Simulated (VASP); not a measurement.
Wanted: the native input for a VASP 6.6.1 run.

* Task: single point
* Functional: PBEsol
* Potentials or basis: VASP PAW PBE potentials, release 64 (Cs_sv)
* Cutoff: 500 eV
* k mesh: 12 × 12 × 12
* Occupations: gaussian, width 0.1 eV
* Spin: no spin polarisation
* Dipole correction: no
* Further INCAR settings: ALGO = Normal; EDIFF = 1e-06; NBANDS = 10

The structure of Cs lies in POSCAR:

```
Cs
1.0
   -2.5649141211      2.5649141211      2.5649141211
    2.5649141211     -2.5649141211      2.5649141211
    2.5649141211      2.5649141211     -2.5649141211
Cs
1
Direct
    0.0000000000      0.0000000000      0.0000000000
```

The input as run:

INCAR

```
SYSTEM = Cs
PREC = Accurate ; ENCUT = 500
EDIFF = 1E-6 ; ISMEAR = 0
SIGMA = 0.1 ; LREAL = .FALSE.
LASPH = .TRUE. ; NELM = 120
ALGO = Normal ; ISIF = 2
LWAVE = .FALSE. ; LCHARG = .FALSE.
GGA = PS ; NBANDS = 10
GGA_COMPAT = .FALSE.
```

KPOINTS

```
regular mesh
0
G
  12 12 12
  0 0 0
```

Potentials or basis: VASP PAW PBE potentials, release 64 (Cs_sv).

Launch:

```sh
$ cat potpaw_PBE.64/Cs_sv/POTCAR > POTCAR
$ mpirun -np 1 vasp_std > vasp.out
```

Results of the run:

```yaml
Pressure: 2.0 GPa
Band_gap_on_the_k_mesh: zero (an odd number of electrons rules out a gap without spin polarisation)
```

Caveat: the PAW data sets were made with another functional, which shifts forces and pressure a little; spin-orbit coupling is left out, which moves the levels of the heavy elements.

It took 31 s on 1 thread of Intel Xeon 8481C, on a shared host, peak memory 0.2 GiB.
